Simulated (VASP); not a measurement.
# Si in VASP: notebook

The runs below take Si through single point, with PBE.

Everything below comes from runs of VASP 6.6.1. Logs are shortened: lines on timing, memory, paths and dates and some standing lists are left out, and cuts for length are marked.

## Step 1: The cell of the first run

The cell holds a slab with vacuum, 1 atom: a = 2.334 Å, b = 2.334 Å, c = 16.000 Å, α = 90.00°, β = 90.00°, γ = 90.00°.

## Step 2: Single point, PBE (plane stretched by 0.97)

File INCAR:

```
SYSTEM = Si
  ALGO = Normal
  DIPOL = 0.5 0.5 0.500
  EDIFF = 1E-6
  ENCUT = 400
  GGA = PE
  GGA_COMPAT = .False.
  IDIPOL = 3
  ISIF = 2
  ISMEAR = -1
  LASPH = .True.
  LCHARG = .False.
  LDIPOL = .True.
  LREAL = .False.
  LWAVE = .False.
  NBANDS = 8
  NELM = 120
  NELMDL = -8
  PREC = Accurate
  SIGMA = 0.05
```

File KPOINTS:

```
k-points
0
Gamma
  17 17 1
  0 0 0
```

File POSCAR:

```
Si
1.0
    2.3344855340      0.0000000000      0.0000000000
    0.0000000000      2.3344855340      0.0000000000
    0.0000000000      0.0000000000     16.0000000000
Si
1
Direct
    0.0000000000      0.0000000000      0.5000000000
```

Potentials or basis: VASP PAW PBE potentials, release 64 (Si).

Launch:

```sh
> cat potpaw_PBE.64/Si/POTCAR > POTCAR
> mpirun -np 1 vasp_std > vasp.out
```

OUTCAR:

```text
SYSTEM = Si
   EDIFF = 1E-6
   ENCUT = 400
   GGA = PE
   ISIF = 2
   ISMEAR = -1
   LASPH = .True.
   LREAL = .False.
   NELM = 120
   NELMDL = -8
   PREC = Accurate

 ion  position               nearest neighbor table
   1  0.000  0.000  0.500-

  LATTYP: Found a simple tetragonal cell.
 ALAT       =     2.3344855340
 C/A-ratio  =     6.8537584693

  Lattice vectors:

 A1 = (   2.3344855340,   0.0000000000,   0.0000000000)
 A2 = (   0.0000000000,   2.3344855340,   0.0000000000)
 A3 = (   0.0000000000,   0.0000000000,  16.0000000000)

Analysis of symmetry for initial positions (statically):
=====================================================================
 Subroutine PRICEL returns:
 Original cell was already a primitive cell.

 Routine SETGRP: Setting up the symmetry group for a
 simple tetragonal supercell.

 Subroutine GETGRP returns: Found 16 space group operations
 (whereof 16 operations were pure point group operations)
 out of a pool of 16 trial point group operations.

The static configuration has the point symmetry D_4h.

Analysis of symmetry for dynamics (positions and initial velocities):
=====================================================================
 Subroutine PRICEL returns:
 Original cell was already a primitive cell.

 Routine SETGRP: Setting up the symmetry group for a
 simple tetragonal supercell.

 Subroutine GETGRP returns: Found 16 space group operations
 (whereof 16 operations were pure point group operations)
 out of a pool of 16 trial point group operations.

The dynamic configuration has the point symmetry D_4h.

 Subroutine INISYM returns: Found 16 space group operations
 (whereof 16 operations are pure point group operations),
 and found     1 'primitive' translations

----------------------------------------------------------------------------------------

                                     Primitive cell

  volume of cell :      87.1972

  direct lattice vectors                    reciprocal lattice vectors
     2.334485534  0.000000000  0.000000000     0.428359904  0.000000000  0.000000000
     0.000000000  2.334485534  0.000000000     0.000000000  0.428359904  0.000000000
     0.000000000  0.000000000 16.000000000     0.000000000  0.000000000  0.062500000

  length of vectors
     2.334485534  2.334485534 16.000000000     0.428359904  0.428359904  0.062500000

  position of ions in fractional coordinates (direct lattice)
     0.000000000  0.000000000  0.500000000

  ion indices of the primitive-cell ions
   primitive index   ion index
                 1           1

----------------------------------------------------------------------------------------

 KPOINTS: k-points

Automatic generation of k-mesh.
 Grid dimensions read from file:
 generate k-points for:   17   17    1

 Generating k-lattice:

  Cartesian coordinates                     Fractional coordinates (reciprocal lattice)
     0.025197641  0.000000000  0.000000000     0.058823529  0.000000000  0.000000000
     0.000000000  0.025197641  0.000000000     0.000000000  0.058823529  0.000000000
     0.000000000  0.000000000  0.062500000     0.000000000  0.000000000  1.000000000

  Length of vectors
     0.025197641  0.025197641  0.062500000

  Shift w.r.t. Gamma in fractional coordinates (k-lattice)
     0.000000000  0.000000000  0.000000000

 Subroutine IBZKPT returns following result:
 ===========================================

 Found     45 irreducible k-points:

 Following reciprocal coordinates:
            Coordinates               Weight
  0.000000  0.000000  0.000000      1.000000
  0.058824  0.000000  0.000000      4.000000
  0.117647  0.000000  0.000000      4.000000
  0.176471  0.000000  0.000000      4.000000
  0.235294  0.000000  0.000000      4.000000
  0.294118  0.000000  0.000000      4.000000
[... 16 lines left out ...]
  0.411765  0.117647  0.000000      8.000000
  0.470588  0.117647  0.000000      8.000000
 [... further k-points ...]
   k-points           NKPTS =     45   k-points in BZ     NKDIM =     45   number of bands    NBANDS=      8
   number of dos      NEDOS =    301   number of ions     NIONS =      1
   total plane-waves  NPLWV =  27648
   dimension x,y,z NGX =    16 NGY =   16 NGZ =  108
   dimension x,y,z NGXF=    32 NGYF=   32 NGZF=  216
   ions per type =               1
   NGX,Y,Z   is equivalent  to a cutoff of  11.39, 11.39, 11.22 a.u.
   NGXF,Y,Z  is equivalent  to a cutoff of  22.79, 22.79, 22.44 a.u.
 SYSTEM =  Si
   PREC   = accura    normal or accurate (medium, high low for compatibility)
   ISTART =      0    job   : 0-new  1-cont  2-samecut
   ICHARG =      2    charge: 1-file 2-atom 10-const
   ISPIN  =      1    spin polarized calculation?
   LNONCOLLINEAR =      F non collinear calculations
   LSORBIT =      F    spin-orbit coupling
   LASPH  =      T    aspherical Exc in radial PAW
   ENCUT  =  400.0 eV  29.40 Ry    5.42 a.u.   3.81  3.81 26.09*2*pi/ulx,y,z
   NELM   =    120;   NELMIN=  2; NELMDL= -8     # of ELM steps
   EDIFF  = 0.1E-05   stopping-criterion for ELM
   LREAL  =      F    real-space projection
   EDIFFG = 0.1E-04   stopping-criterion for IOM
   NSW    =      0    number of steps for IOM
   IBRION =     -1    ionic relax: 0-MD 1-quasi-New 2-CG
   NFREE  =      0    steps in history (QN), initial steepest desc. (CG)
   ISIF   =      2    stress and relaxation
   ISYM   =      2    0-nonsym 1-usesym 2-fastsym
   POTIM  = 0.5000    time-step for ionic-motion
   TEBEG  =    0.0;   TEEND  =   0.0 temperature during run
   PSTRESS=    0.0 pullay stress
   NELECT =       4.0000    total number of electrons
   NUPDOWN=      -1.0000    fix difference up-down
   EMIN   =  10.00;   EMAX   =-10.00  energy-range for DOS
   EFERMI =   0.00;   METHOD = LEGACY
   ISMEAR =    -1;   SIGMA  =   0.05  broadening in eV -4-tet -1-fermi 0-gaus
   EFERMI_NEDOS =   21; number of points for ismear=-14 and -15
   IALGO  =     38    algorithm
   IMIX   =      4    mixing-type and parameters
     AMIX     =   0.40;   BMIX     =  1.00
     AMIX_MAG =   1.60;   BMIX_MAG =  1.00
  volume/ion in A,a.u.               =      87.20       588.44
  Fermi-wavevector in a.u.,A,eV,Ry     =   0.586040  1.107455  4.672827  0.343443
  Thomas-Fermi vector in A             =   1.632366
   LORBIT       =      0    0 simple, 1 ext, 2 COOP (PROOUT), +10 PAW based schemes
   GGA     = PE    functional components
   LHFCALC =     F    Hartree Fock is set to
   AEXX    =    0.0000 exact exchange contribution
   IVDW    =     0    specifies the selected vdW correction
   LEPSILON=     F    determine dielectric tensor
   LRPA    =     F    only Hartree local field effects (RPA)
 non-spin polarized calculation
  energy-cutoff  :      400.00
  volume of cell :       87.20
 maximum number of plane-waves:      1617
 NGX is ok and might be reduce to    16
   NGX =  7   NGY =  7   NGZ = 53

 dipolmoment           0.000000      0.000000     -0.000000 electrons x Angstroem

 number of electron       4.0000000 magnetization

 dipolmoment           0.000000      0.000000      0.000000 electrons x Angstroem

 Free energy of the ion-electron system (eV)
  ---------------------------------------------------
  ext. energy  EPLUGINS =         0.00000000
  ---------------------------------------------------
  free energy    TOTEN  =        -4.48356017 eV

  energy without entropy =       -4.47814780  energy(sigma->0) =       -4.48085398

 E-fermi :  -2.3132     XC(G=0):  -2.8431

 val. band max:       -2.3870760860   @ k =   0.3529   0.1176   0.0000
 cond. band min:      -2.2768861974   @ k =   0.2941   0.2353   0.0000
 fundamental gap:      0.1101898885
 Fermi energy:        -2.3132490641

 k-point     1 :       0.0000    0.0000    0.0000
  band No.  band energies     occupation
      1     -14.4127      2.00000
      2      -5.8298      2.00000
      3       0.6605      0.00000
      4       2.2448      0.00000
      5       2.6122      0.00000
      6       4.5535      0.00000
      7       4.6305      0.00000
      8       7.2802      0.00000

 k-point     2 :       0.0588    0.0000    0.0000
  band No.  band energies     occupation
      1     -14.3213      2.00000
      2      -5.7422      2.00000
      3       0.7514      0.00000
      4       2.3393      0.00000
      5       2.7061      0.00000
      6       4.6373      0.00000
      7       4.7247      0.00000
      8       6.2201      0.00000

 k-point     3 :       0.1176    0.0000    0.0000
  band No.  band energies     occupation
      1     -14.0477      2.00000
      2      -5.4794      2.00000
      3       1.0176      0.00000
      4       2.6227      0.00000
      5       2.9816      0.00000
      6       4.2212      0.00000
      7       5.0047      0.00000
      8       5.0071      0.00000

 k-point     4 :       0.1765    0.0000    0.0000
  band No.  band energies     occupation
      1     -13.5930      2.00000
      2      -5.0428      2.00000
      3       1.3486      0.00000
      4       2.2868      0.00000
      5       3.0946      0.00000
      6       3.4908      0.00000
      7       5.4320      0.00000
      8       5.4768      0.00000

 k-point     5 :       0.2353    0.0000    0.0000
  band No.  band energies     occupation
      1     -12.9592      2.00000
      2      -4.4346      2.00000
      3      -0.0166      0.00000
      4       2.2564      0.00000
      5       3.7537      0.00000
      6       4.1459      0.00000
      7       6.0834      0.00000
      8       6.1297      0.00000
[... 177 lines left out ...]
 k-point    22 :       0.3529    0.1176    0.0000
  band No.  band energies     occupation
      1     -10.8113      2.00000
      2      -3.5435      2.00000
      3      -2.3871      1.62810
      4       4.3835      0.00000
      5       5.5027      0.00000
      6       6.1673      0.00000
      7       6.3851      0.00000
      8       7.7861      0.00000

 k-point    23 :       0.4118    0.1176    0.0000
  band No.  band energies     occupation
      1      -9.6653      2.00000
      2      -5.2792      2.00000
      3      -1.3531      0.00000
      4       3.8826      0.00000
      5       5.5473      0.00000
      6       7.2887      0.00000
      7       7.5857      0.00000
      8       8.6568      0.00000

 k-point    24 :       0.4706    0.1176    0.0000
  band No.  band energies     occupation
      1      -8.3627      2.00000
      2      -6.8803      2.00000
      3      -0.4162      0.00000
      4       2.6023      0.00000
      5       6.7599      0.00000
      6       8.3900      0.00000
      7       8.6960      0.00000
      8       9.1338      0.00000

 [... further k-points ...]

------------------------ aborting loop because EDIFF is reached ----------------------------------------

 vacuum level on the upper side and lower side of the slab       (xc-potential included)        -0.163        -0.163

  FORCE on cell =-STRESS in cart. coord.  units (eV):
  Direction    XX          YY          ZZ          XY          YZ          ZX
  --------------------------------------------------------------------------------------
  -------------------------------------------------------------------------------------
  Total        1.3126606      1.3126606     -0.0026359      0.0000000      0.0000000      0.0000000
  in kB       24.1190773     24.1190773     -0.0484317      0.0000000      0.0000000      0.0000000
  external PRESSURE =      16.0632410 kB  Pullay stress =       0.0000000 kB

 VOLUME and BASIS-vectors are now :
 -----------------------------------------------------------------------------
  energy-cutoff  :      400.00
  volume of cell :       87.20
      direct lattice vectors                 reciprocal lattice vectors
     2.334485534  0.000000000  0.000000000     0.428359904  0.000000000  0.000000000
     0.000000000  2.334485534  0.000000000     0.000000000  0.428359904  0.000000000
     0.000000000  0.000000000 16.000000000     0.000000000  0.000000000  0.062500000

 POSITION                                       TOTAL-FORCE (eV/Angst)
 -----------------------------------------------------------------------------------
      0.00000      0.00000      8.00000         0.000000      0.000000      0.000000
 -----------------------------------------------------------------------------------
    total drift:                               -0.000000      0.000000      0.000000

  FREE ENERGIE OF THE ION-ELECTRON SYSTEM (eV)
  ---------------------------------------------------
  free  energy   TOTEN  =        -4.4835601651 eV

  energy  without entropy=       -4.4781478043  energy(sigma->0) =       -4.48085398

 vacuum level on the upper side and lower side of the slab         2.328         2.328
```

It took 20 s on 1 thread of Intel Xeon 8481C, shared host; peak memory 0.17 GiB.

What came out:

```yaml
Free_energy: -4.4836 eV
Band_gap_on_the_k_mesh: zero (bands 2 and 3 overlap by 1.22 eV)
```

Levels at points of the mesh, in eV from the Fermi level:
```tsv
k point	band 1	band 2	band 3	band 4	band 5	band 6	band 7
(0.00, 0.00, 0.00)	-12.10	-3.52	2.97	4.56	4.93	6.87	6.94
```

Caveat: the cell differs from its parent crystal (plane stretched by 0.97).

## Step 3: Single point, PBE

This run uses another cell than the first one.

File INCAR:

```
SYSTEM = Si
ALGO     = Normal         ! electronic algorithm
DIPOL    = 0.5 0.5 0.462
EDIFF    = 1E-6           ! SCF threshold, eV
ENCUT    = 400            ! plane-wave cutoff, eV
GGA      = PE             ! functional
GGA_COMPAT= .FALSE.      
IDIPOL   = 3            
ISIF     = 2              ! what is computed and relaxed
ISMEAR   = -1             ! smearing method
LASPH    = .TRUE.         ! aspherical terms in the spheres
LCHARG   = .FALSE.        ! write CHGCAR
LDIPOL   = .TRUE.       
LREAL    = .FALSE.        ! projectors in reciprocal space
LWAVE    = .FALSE.        ! write WAVECAR
NBANDS   = 8              ! bands
NELM     = 120            ! most SCF steps
NELMDL   = -8           
PREC     = Accurate       ! precision mode
SIGMA    = 0.05           ! smearing width, eV
```

File KPOINTS:

```
k-points
0
G
  18 18 1
  0 0 0
```

File POSCAR:

```
Si
1.0
    2.4066861175      0.0000000000      0.0000000000
    0.0000000000      2.4066861175      0.0000000000
    0.0000000000      0.0000000000     23.8000000000
Si
1
Direct
    0.0000000000      0.0000000000      0.4621848739
```

Potentials or basis: VASP PAW PBE potentials, release 64 (Si).

Launch:

```sh
> cat potpaw_PBE.64/Si/POTCAR > POTCAR
> mpirun -np 1 vasp_std > vasp.out
```

OUTCAR:

```text
SYSTEM = Si
   EDIFF = 1E-6
   ENCUT = 400
   GGA = PE
   ISIF = 2
   ISMEAR = -1
   LASPH = .TRUE.
   LREAL = .FALSE.
   NELM = 120
   NELMDL = -8
   PREC = Accurate

 ion  position               nearest neighbor table
   1  0.000  0.000  0.462-

  LATTYP: Found a simple tetragonal cell.
 ALAT       =     2.4066861175
 C/A-ratio  =     9.8891167514

  Lattice vectors:

 A1 = (   2.4066861175,   0.0000000000,   0.0000000000)
[... 455 lines left out ...]

 vacuum level on the upper side and lower side of the slab       (xc-potential included)        -0.013        -0.012

  FORCE on cell =-STRESS in cart. coord.  units (eV):
  Direction    XX          YY          ZZ          XY          YZ          ZX
  --------------------------------------------------------------------------------------
  -------------------------------------------------------------------------------------
  Total       -0.0057528     -0.0057528     -0.0021787      0.0000000      0.0000000      0.0000000
  in kB       -0.0668617     -0.0668617     -0.0253213      0.0000000      0.0000000      0.0000000
  external PRESSURE =      -0.0530149 kB  Pullay stress =       0.0000000 kB

 VOLUME and BASIS-vectors are now :
 -----------------------------------------------------------------------------
  energy-cutoff  :      400.00
  volume of cell :      137.85
      direct lattice vectors                 reciprocal lattice vectors
     2.406686118  0.000000000  0.000000000     0.415509107  0.000000000  0.000000000
     0.000000000  2.406686118  0.000000000     0.000000000  0.415509107  0.000000000
     0.000000000  0.000000000 23.800000000     0.000000000  0.000000000  0.042016807

 POSITION                                       TOTAL-FORCE (eV/Angst)
 -----------------------------------------------------------------------------------
      0.00000      0.00000     11.00000         0.000000     -0.000000     -0.000000
 -----------------------------------------------------------------------------------
    total drift:                                0.000000      0.000000      0.000015

  FREE ENERGIE OF THE ION-ELECTRON SYSTEM (eV)
  ---------------------------------------------------
  free  energy   TOTEN  =        -4.5304760325 eV

  energy  without entropy=       -4.5273693217  energy(sigma->0) =       -4.52892268

 vacuum level on the upper side and lower side of the slab         1.519         1.519
```

stdout:

```text
POSCAR found type information on POSCAR Si
 POSCAR found :  1 types and       1 ions
 scaLAPACK will be used
 LDA part: xc-table for (Slater+PW92), standard interpolation
 POSCAR, INCAR and KPOINTS ok, starting setup
 FFT: planning ... GRIDC
 FFT: planning ... GRID_SOFT
 FFT: planning ... GRID
 WAVECAR not read
 entering main loop
```

Wall time 41 s (1 thread of Intel Xeon 8481C, shared host); peak memory 0.2 GiB.

What came out:

```yaml
Free_energy: -4.5305 eV
Band_gap_on_the_k_mesh: zero (bands 2 and 3 overlap by 1.02 eV)
```

(Continued in part 2 of 2.)

The gap in the log of VASP goes by the Fermi energy; the results here count the filled bands.